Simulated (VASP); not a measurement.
Si5Ge4C9, 18 atoms in the cell. The cell holds a slab with vacuum, 18 atoms: a = 9.429 Å, b = 9.432 Å, c = 15.000 Å, α = 90.00°, β = 90.00°, γ = 120.00°. 

| Item | Value |
| --- | --- |
| Program | VASP 6.6.1 |
| Task | single point |
| Functional | PBEsol |
| Potentials or basis | VASP PAW PBE potentials, release 64 (Si, Ge_d, C) |
| Cutoff | 520 eV |
| k mesh | 3 × 3 × 1 |
| Occupations | fermi-dirac, width 0.05 eV |
| Spin | no spin polarisation |
| Dipole correction | no |
| Further INCAR settings | ALGO = Normal; EDIFF = 1e-06; NBANDS = 71; NELMDL = -8 |

Potentials or basis: VASP PAW PBE potentials, release 64 (Si, Ge_d, C).

Launch:

```console
$ cat potpaw_PBE.64/Si/POTCAR potpaw_PBE.64/Ge_d/POTCAR potpaw_PBE.64/C/POTCAR > POTCAR
$ mpirun -np 1 vasp_std > vasp.out
```

Hardware: 1 thread of AMD EPYC 9755 128-Core Processor, on a shared host.

Task: Estimate the wall time of this run.

Result: Run time: 17 min on 1 thread of AMD EPYC 9755 128-Core Processor (shared host), peak memory 1.1 GiB. Counts: scf iterations 27, k points 5.
